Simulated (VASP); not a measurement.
# TiCo3: single point with PBE

TiCo3:

```
Ti Co
1.0
     3.57773    0.00000    0.00000
     0.00000    3.57773    0.00000
     0.00000    0.00000    4.29463
Ti Co
1 3
Cartesian
  0.0000 0.0000 2.1473
  1.7889 1.7889 3.2752
  1.7889 1.7889 1.0195
  0.0000 0.0000 0.0000
```

The cell was generated, and may not be a known phase.

* Program: VASP 6.6.1
* Task: single point
* Functional: PBE
* Potentials or basis: VASP PAW PBE potentials, release 64 (Ti_sv, Co)
* Cutoff: 600 eV
* k mesh: 6 × 6 × 4
* Occupations: gaussian, width 0.1 eV
* Spin: collinear spin, ferromagnetic start
* Starting moments: [0.0, 3.0, 3.0, 3.0] μB

The pressure is 0.3 GPa, the largest force is 1.533 eV/Å and the net moment is 4.08 μB per cell. The site moments are Ti -0.33; Co +1.69, +1.05 (each value once) μB and the valence electrons inside the program's atomic spheres are Ti 10.36; Co 8.22, 8.28 (each value once).

Forces in eV/Å, atoms in the order of the input:
```
Ti   0.000  0.000  0.000
Co   0.000  0.000 -1.533
Co   0.000  0.000  1.533
Co   0.000  0.000  0.000
```

Stress tensor (GPa, compression positive):
```
-20.00   0.00   0.00
  0.00 -20.00   0.00
  0.00   0.00  40.81
```

Levels at points of the mesh, in eV from the Fermi level:
Spin up:
| k point | band 17 | band 18 | band 19 | band 20 | band 21 | band 22 | band 23 | band 24 | band 25 | band 26 |
| --- | --- | --- | --- | --- | --- | --- | --- | --- | --- | --- |
| (0.00, 0.00, 0.00) | -1.33 | -1.04 | -1.01 | -1.01 | -0.87 | 0.98 | 2.15 | 2.38 | 2.38 | 3.61 |
| (0.50, 0.00, 0.00) | -1.33 | -1.04 | -1.01 | -0.98 | -0.44 | 1.25 | 1.32 | 2.20 | 2.60 | 2.78 |
| (0.50, 0.50, 0.00) | -1.43 | -1.43 | -1.05 | -1.05 | -0.88 | -0.74 | 1.48 | 2.01 | 2.01 | 2.31 |
| (0.00, 0.00, 0.50) | -2.16 | -2.16 | -1.81 | -1.21 | -0.72 | 0.41 | 0.41 | 0.66 | 0.98 | 2.17 |
| (0.50, 0.00, 0.50) | -1.79 | -1.66 | -1.31 | -1.14 | -0.41 | -0.31 | -0.27 | 0.80 | 1.44 | 1.56 |
| (0.50, 0.50, 0.50) | -1.89 | -1.89 | -1.70 | -1.40 | -1.20 | -1.20 | 0.82 | 2.27 | 2.75 | 3.21 |
Spin down:
```csv
k point,band 16,band 17,band 18,band 19,band 20,band 21
"(0.00, 0.00, 0.00)",-0.31,-0.29,0.00,0.34,0.94,0.94
"(0.50, 0.00, 0.00)",-0.19,0.15,0.28,0.96,1.00,1.05
"(0.50, 0.50, 0.00)",-0.34,-0.28,-0.19,0.30,0.83,0.85
"(0.00, 0.00, 0.50)",-1.24,-0.97,-0.59,-0.59,0.27,0.27
"(0.50, 0.00, 0.50)",-0.29,-0.13,-0.08,-0.04,0.13,0.17
"(0.50, 0.50, 0.50)",-0.88,-0.62,-0.62,-0.51,-0.13,-0.07
```

Wall time 3.9 min on 1 thread of Oxide Virtual Turin-like Processor, on a shared host, peak memory 0.23 GiB.

Caveat: the k points lie up to 0.37 Å⁻¹ apart; forces of over 1 eV/Å act on the atoms, so gaps and moduli don't describe the material at rest.
